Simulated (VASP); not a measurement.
# LiTaO3 (R3c) in VASP: single point with PBE

Aim: the single point of LiTaO3 with PBE.

Everything below comes from runs of VASP 6.6.1. Logs are shortened: lines on timing, memory, paths and dates and some standing lists are left out, and cuts for length are marked.

### 1 The cell of the first run

The structure is trigonal, space group R3c (No. 161). Conventional cell: a = 5.191 Å, b = 5.191 Å, c = 13.921 Å, α = 90.00°, β = 90.00°, γ = 120.00°. Li (site symmetry 3) has 6 O at 2.07 to 2.31 Å within 2.7 Å. Ta (site symmetry 3) has 6 O at 1.92 to 2.09 Å within 2.5 Å. O (site symmetry 1) has 2 Ta at 1.92 to 2.09 Å and 2 Li at 2.07 to 2.31 Å within 2.5 Å.

### 2 Single point, PBE

Contents of INCAR:

```
PREC = Accurate
ENCUT = 750
EDIFF = 1E-6
ISMEAR = 0
SIGMA = 0.01
LREAL = Auto
LASPH = T
NELM = 120
ALGO = Normal
ISIF = 2
LWAVE = F
LCHARG = T
GGA = PE
LELF = T
LVHAR = T
NBANDS = 154
GGA_COMPAT = F
```

Contents of KPOINTS:

```
Automatic mesh
0
Gamma
  2 2 2
  0.5 0.5 0.5
```

Contents of POSCAR:

```
LiTaO3
1.0
   -5.1913846689     -2.9972473360      4.6404663960
    5.1913846689     -2.9972473360      4.6404663960
    0.0000000000      5.9944946720      4.6404663960
Li Ta O
8 8 24
Direct
    0.7180794202      0.7180794202      0.7180794202
    0.2180794202      0.2180794202      0.7180794202
    0.2180794202      0.7180794202      0.2180794202
    0.7180794202      0.2180794202      0.2180794202
    0.2180794202      0.2180794202      0.2180794202
    0.7180794202      0.7180794202      0.2180794202
    0.7180794202      0.2180794202      0.7180794202
    0.2180794202      0.7180794202      0.7180794202
    0.0001868261      0.0001868261      0.0001868261
    0.5001868261      0.5001868261      0.0001868261
    0.5001868261      0.0001868261      0.5001868261
    0.0001868261      0.5001868261      0.5001868261
    0.5001868261      0.5001868261      0.5001868261
    0.0001868261      0.0001868261      0.5001868261
    0.0001868261      0.5001868261      0.0001868261
    0.5001868261      0.0001868261      0.0001868261
    0.2598576503      0.4559460265      0.5777310870
    0.7598576503      0.9559460265      0.5777310870
    0.7598576503      0.4559460265      0.0777310870
    0.2598576503      0.9559460265      0.0777310870
    0.4559460265      0.7598576503      0.5777310870
    0.9559460265      0.2598576503      0.5777310870
    0.9559460265      0.7598576503      0.0777310870
    0.4559460265      0.2598576503      0.0777310870
    0.5777310870      0.4559460265      0.7598576503
    0.0777310870      0.9559460265      0.7598576503
    0.0777310870      0.4559460265      0.2598576503
    0.5777310870      0.9559460265      0.2598576503
    0.7598576503      0.5777310870      0.4559460265
    0.2598576503      0.0777310870      0.4559460265
    0.2598576503      0.5777310870      0.9559460265
    0.7598576503      0.0777310870      0.9559460265
    0.4559460265      0.5777310870      0.2598576503
    0.9559460265      0.0777310870      0.2598576503
    0.9559460265      0.5777310870      0.7598576503
    0.4559460265      0.0777310870      0.7598576503
    0.5777310870      0.2598576503      0.4559460265
    0.0777310870      0.7598576503      0.4559460265
    0.0777310870      0.2598576503      0.9559460265
    0.5777310870      0.7598576503      0.9559460265
```

Potentials or basis: VASP PAW PBE potentials, release 64 (Li_sv, Ta_pv, O).

On the command line:

```sh
cat potpaw_PBE.64/Li_sv/POTCAR potpaw_PBE.64/Ta_pv/POTCAR potpaw_PBE.64/O/POTCAR > POTCAR
mpirun -np 1 vasp_std > vasp.out
```

OUTCAR:

```text
PREC = Accurate
   ENCUT = 750
   EDIFF = 1E-6
   ISMEAR = 0
   LREAL = Auto
   LASPH = T
   NELM = 120
   ISIF = 2
   GGA = PE

 ion  position               nearest neighbor table
   1  0.718  0.718  0.718-  40 2.07  18 2.07  35 2.07  13 3.03  10 3.08  11 3.08  12 3.08
   2  0.218  0.218  0.718-  39 2.07  17 2.07  36 2.07  14 3.03   9 3.08  11 3.08  12 3.08
   3  0.218  0.718  0.218-  38 2.07  20 2.07  33 2.07  15 3.03  12 3.08  10 3.08   9 3.08
   4  0.718  0.218  0.218-  37 2.07  19 2.07  34 2.07  16 3.03  11 3.08  10 3.08   9 3.08
   5  0.218  0.218  0.218-  30 2.07  24 2.07  27 2.07   9 3.03  14 3.08  16 3.08  15 3.08
   6  0.718  0.718  0.218-  29 2.07  23 2.07  28 2.07  10 3.03  13 3.08  16 3.08  15 3.08
   7  0.718  0.218  0.718-  32 2.07  22 2.07  25 2.07  11 3.03  16 3.08  13 3.08  14 3.08
   8  0.218  0.718  0.718-  31 2.07  21 2.07  26 2.07  12 3.03  15 3.08  13 3.08  14 3.08
   9  0.000  0.000  0.000-  26 1.92  23 1.92  32 1.92  34 2.09  39 2.09  20 2.09   5 3.03   2 3.08
                             4 3.08   3 3.08
  10  0.500  0.500  0.000-  25 1.92  24 1.92  31 1.92  33 2.09  40 2.09  19 2.09   6 3.03   1 3.08
                             4 3.08   3 3.08
  11  0.500  0.000  0.500-  28 1.92  21 1.92  30 1.92  36 2.09  37 2.09  18 2.09   7 3.03   4 3.08
                             1 3.08   2 3.08
  12  0.000  0.500  0.500-  27 1.92  22 1.92  29 1.92  35 2.09  38 2.09  17 2.09   8 3.03   3 3.08
                             1 3.08   2 3.08
  13  0.500  0.500  0.500-  33 1.92  17 1.92  37 1.92  25 2.09  29 2.09  21 2.09   1 3.03   6 3.08
[... 38 lines left out ...]
 A1 = (  -5.1913846689,  -2.9972473360,   4.6404663960)
 A2 = (   5.1913846689,  -2.9972473360,   4.6404663960)
 A3 = (   0.0000000000,   5.9944946720,   4.6404663960)

Analysis of symmetry for initial positions (statically):
=====================================================================
 Subroutine PRICEL returns following result:

  LATTYP: Found a trigonal (rhomboedric) cell.
 ALAT       =     5.5242574130
 COS(alpha) =     0.5584411328

  Lattice vectors:

 A1 = (   0.0000000000,  -2.9972473360,   4.6404663960)
 A2 = (   2.5956923344,   1.4986236680,   4.6404663960)
 A3 = (  -2.5956923344,   1.4986236680,   4.6404663960)

   4 primitive cells build up your supercell.

 Routine SETGRP: Setting up the symmetry group for a
 trigonal (rhombohedral) supercell.

 Subroutine GETGRP returns: Found  6 space group operations
 (whereof  3 operations were pure point group operations)
 out of a pool of 12 trial point group operations.

The static configuration has the point symmetry C_3 .
 The point group associated with its full space group is C_3v.

Analysis of symmetry for dynamics (positions and initial velocities):
=====================================================================
 Subroutine PRICEL returns following result:

  LATTYP: Found a trigonal (rhomboedric) cell.
 ALAT       =     5.5242574130
 COS(alpha) =     0.5584411328

  Lattice vectors:

 A1 = (   0.0000000000,  -2.9972473360,   4.6404663960)
 A2 = (   2.5956923344,   1.4986236680,   4.6404663960)
 A3 = (  -2.5956923344,   1.4986236680,   4.6404663960)

   4 primitive cells build up your supercell.

 Routine SETGRP: Setting up the symmetry group for a
 trigonal (rhombohedral) supercell.

 Subroutine GETGRP returns: Found  6 space group operations
 (whereof  3 operations were pure point group operations)
 out of a pool of 12 trial point group operations.

The dynamic configuration has the point symmetry C_3 .
 The point group associated with its full space group is C_3v.

 Subroutine INISYM returns: Found  6 space group operations
 (whereof  3 operations are pure point group operations),
 and found     4 'primitive' translations

----------------------------------------------------------------------------------------

                                     Primitive cell

  volume of cell :     108.3075

  direct lattice vectors                    reciprocal lattice vectors
     0.000000000 -2.997247336  4.640466396     0.000000000 -0.222426311  0.071831860
     2.595692334  1.498623668  4.640466396     0.192626835  0.111213155  0.071831860
    -2.595692334  1.498623668  4.640466396    -0.192626835  0.111213155  0.071831860

  length of vectors
     5.524257413  5.524257413  5.524257413     0.233737630  0.233737630  0.233737630

  position of ions in fractional coordinates (direct lattice)
     0.718079420  0.718079420  0.718079420
     0.218079420  0.218079420  0.218079420
     0.000186826  0.000186826  0.000186826
     0.500186826  0.500186826  0.500186826
     0.138072590  0.773819463  0.381642711
     0.638072590  0.881642711  0.273819463
     0.273819463  0.638072590  0.881642711
     0.881642711  0.273819463  0.638072590
     0.773819463  0.381642711  0.138072590
     0.381642711  0.138072590  0.773819463

  ion indices of the primitive-cell ions
   primitive index   ion index
                 1           1
                 2           8
                 3          12
                 4          13
                 5          18
                 6          21
                 7          25
                 8          29
                 9          35
                10          40

----------------------------------------------------------------------------------------

 KPOINTS: Automatic mesh

Automatic generation of k-mesh.
 Grid dimensions read from file:
 generate k-points for:    2    2    2

 Generating k-lattice:

  Cartesian coordinates                     Fractional coordinates (reciprocal lattice)
    -0.048156709 -0.027803289  0.035915930     0.500000000  0.000000000  0.000000000
     0.048156709 -0.027803289  0.035915930     0.000000000  0.500000000  0.000000000
     0.000000000  0.055606578  0.035915930     0.000000000  0.000000000  0.500000000

  Length of vectors
     0.066197020  0.066197020  0.066197020

  Shift w.r.t. Gamma in fractional coordinates (k-lattice)
     0.500000000  0.500000000  0.500000000

 Subroutine IBZKPT returns following result:
 ===========================================

 Found      2 irreducible k-points:

 Following reciprocal coordinates:
            Coordinates               Weight
  0.250000  0.250000  0.250000      2.000000
 -0.250000  0.250000  0.250000      6.000000
   k-points           NKPTS =      2   k-points in BZ     NKDIM =      2   number of bands    NBANDS=    154
   number of dos      NEDOS =    301   number of ions     NIONS =     40
   total plane-waves  NPLWV = 343000
   dimension x,y,z NGX =    70 NGY =   70 NGZ =   70
   dimension x,y,z NGXF=   140 NGYF=  140 NGZF=  140
   ions per type =               8   8  24
   NGX,Y,Z   is equivalent  to a cutoff of  15.35, 15.35, 15.35 a.u.
   NGXF,Y,Z  is equivalent  to a cutoff of  30.70, 30.70, 30.70 a.u.
 SYSTEM =  unknown system
   PREC   = accura    normal or accurate (medium, high low for compatibility)
   ISTART =      0    job   : 0-new  1-cont  2-samecut
   ICHARG =      2    charge: 1-file 2-atom 10-const
   ISPIN  =      1    spin polarized calculation?
   LNONCOLLINEAR =      F non collinear calculations
   LSORBIT =      F    spin-orbit coupling
   LASPH  =      T    aspherical Exc in radial PAW
   ENCUT  =  750.0 eV  55.12 Ry    7.42 a.u.  16.93 16.93 16.93*2*pi/ulx,y,z
   NELM   =    120;   NELMIN=  2; NELMDL= -5     # of ELM steps
   EDIFF  = 0.1E-05   stopping-criterion for ELM
   LREAL  =      T    real-space projection
   EDIFFG = 0.1E-04   stopping-criterion for IOM
   NSW    =      0    number of steps for IOM
[... 5 lines left out ...]
   TEBEG  =    0.0;   TEEND  =   0.0 temperature during run
   PSTRESS=    0.0 pullay stress
   NELECT =     256.0000    total number of electrons
   NUPDOWN=      -1.0000    fix difference up-down
   EMIN   =  10.00;   EMAX   =-10.00  energy-range for DOS
   EFERMI =   0.00;   METHOD = LEGACY
   ISMEAR =     0;   SIGMA  =   0.01  broadening in eV -4-tet -1-fermi 0-gaus
   EFERMI_NEDOS =   21; number of points for ismear=-14 and -15
   IALGO  =     38    algorithm
   IMIX   =      4    mixing-type and parameters
     AMIX     =   0.40;   BMIX     =  1.00
     AMIX_MAG =   1.60;   BMIX_MAG =  1.00
  volume/ion in A,a.u.               =      10.83        73.09
  Fermi-wavevector in a.u.,A,eV,Ry     =   1.373774  2.596056 25.677659  1.887255
  Thomas-Fermi vector in A             =   2.499261
   LORBIT       =      0    0 simple, 1 ext, 2 COOP (PROOUT), +10 PAW based schemes
   GGA     = PE    functional components
   LHFCALC =     F    Hartree Fock is set to
   AEXX    =    0.0000 exact exchange contribution
   IVDW    =     0    specifies the selected vdW correction
   LEPSILON=     F    determine dielectric tensor
   LRPA    =     F    only Hartree local field effects (RPA)
 non-spin polarized calculation
 Gauss-broadening in eV      SIGMA  =   0.01
  energy-cutoff  :      750.00
  volume of cell :      433.23
 maximum number of plane-waves:     20208
 NGX is ok and might be reduce to    70
   NGX = 33   NGY = 33   NGZ = 33

 number of electron     255.9999966 magnetization

 Free energy of the ion-electron system (eV)
  ---------------------------------------------------
  ext. energy  EPLUGINS =         0.00000000
  ---------------------------------------------------
  free energy    TOTEN  =      -337.70974713 eV

  energy without entropy =     -337.70974713  energy(sigma->0) =     -337.70974713

 E-fermi :   1.7158     XC(G=0): -10.7365

 val. band max:        1.5612184457   @ k =   0.2500   0.2500   0.2500
 cond. band min:       5.5618539678   @ k =  -0.2500   0.2500   0.2500
 fundamental gap:      4.0006355221
 Fermi energy:         1.7157824920

 k-point     1 :       0.2500    0.2500    0.2500
  band No.  band energies     occupation
      1     -41.1503      2.00000
      2     -41.1498      2.00000
      3     -41.1498      2.00000
      4     -41.1498      2.00000
      5     -41.1492      2.00000
      6     -41.1492      2.00000
[... 132 lines left out ...]
    139       6.5830      0.00000
    140       6.5830      0.00000

 k-point     2 :      -0.2500    0.2500    0.2500
  band No.  band energies     occupation
      1     -41.1503      2.00000
      2     -41.1497      2.00000
      3     -41.1497      2.00000
      4     -41.1497      2.00000
      5     -41.1492      2.00000
      6     -41.1492      2.00000
[... 132 lines left out ...]
    139       6.6927      0.00000
    140       6.7574      0.00000
 [bands above 140 left out]

------------------------ aborting loop because EDIFF is reached ----------------------------------------

  FORCE on cell =-STRESS in cart. coord.  units (eV):
  Direction    XX          YY          ZZ          XY          YZ          ZX
  --------------------------------------------------------------------------------------
  -------------------------------------------------------------------------------------
  Total        1.4377856      1.4377856      1.2435842      0.0000000      0.0000000      0.0000000
  in kB        5.3172373      5.3172373      4.5990392      0.0000000      0.0000000      0.0000000
  external PRESSURE =       5.0778379 kB  Pullay stress =       0.0000000 kB

 VOLUME and BASIS-vectors are now :
 -----------------------------------------------------------------------------
  energy-cutoff  :      750.00
  volume of cell :      433.23
      direct lattice vectors                 reciprocal lattice vectors
    -5.191384669 -2.997247336  4.640466396    -0.096313418 -0.055606578  0.071831860
     5.191384669 -2.997247336  4.640466396     0.096313418 -0.055606578  0.071831860
     0.000000000  5.994494672  4.640466396     0.000000000  0.111213155  0.071831860

 POSITION                                       TOTAL-FORCE (eV/Angst)
 -----------------------------------------------------------------------------------
      0.00000      0.00000      9.99667        -0.000000      0.000000     -0.005841
      0.00000      2.99725      5.35620        -0.000000      0.000000     -0.005841
      2.59569     -1.49862      5.35620        -0.000000      0.000000     -0.005841
     -2.59569     -1.49862      5.35620        -0.000000      0.000000     -0.005841
      0.00000      0.00000      3.03597        -0.000000      0.000000     -0.005841
      0.00000     -2.99725      7.67644        -0.000000      0.000000     -0.005841
[... 32 lines left out ...]
      0.94549      4.71858      6.00260        -0.060235     -0.013806     -0.052221
      0.94549      1.72133     10.64307        -0.060235     -0.013806     -0.052221
 -----------------------------------------------------------------------------------
    total drift:                                0.000000      0.000000     -0.045009

  FREE ENERGIE OF THE ION-ELECTRON SYSTEM (eV)
  ---------------------------------------------------
  free  energy   TOTEN  =      -337.7097471311 eV

  energy  without entropy=     -337.7097471311  energy(sigma->0) =     -337.70974713
```

Wall time 14 min (1 thread of Oxide Virtual Turin-like, shared host); peak memory 0.72 GiB.

Results:

| Quantity | Value |
| --- | --- |
| Free energy | -337.7097 eV |
| Pressure | 0.5 GPa |
| Largest force | 0.163 eV/Å |
| Band gap on the k mesh | 4.00 eV |

Forces on the atoms (eV/Å):
```
Li   0.000  0.000 -0.006
Li   0.000  0.000 -0.006
Li   0.000  0.000 -0.006
Li   0.000  0.000 -0.006
Li   0.000  0.000 -0.006
Li   0.000  0.000 -0.006
Li   0.000  0.000 -0.006
Li   0.000  0.000 -0.006
Ta   0.000  0.000  0.163
Ta   0.000  0.000  0.163
Ta   0.000  0.000  0.163
Ta   0.000  0.000  0.163
Ta   0.000  0.000  0.163
Ta   0.000  0.000  0.163
Ta   0.000  0.000  0.163
Ta   0.000  0.000  0.163
O    0.018  0.059 -0.052
O    0.018  0.059 -0.052
O    0.018  0.059 -0.052
O    0.018  0.059 -0.052
O   -0.018  0.059 -0.052
O   -0.018  0.059 -0.052
O   -0.018  0.059 -0.052
O   -0.018  0.059 -0.052
O   -0.042 -0.045 -0.052
O   -0.042 -0.045 -0.052
O   -0.042 -0.045 -0.052
O   -0.042 -0.045 -0.052
O    0.060 -0.014 -0.052
O    0.060 -0.014 -0.052
O    0.060 -0.014 -0.052
O    0.060 -0.014 -0.052
O    0.042 -0.045 -0.052
O    0.042 -0.045 -0.052
O    0.042 -0.045 -0.052
O    0.042 -0.045 -0.052
O   -0.060 -0.014 -0.052
O   -0.060 -0.014 -0.052
O   -0.060 -0.014 -0.052
O   -0.060 -0.014 -0.052
```

Caveat: spin-orbit coupling is left out, which moves the levels of the heavy elements; a shifted mesh leaves out Γ, where band edges can lie.
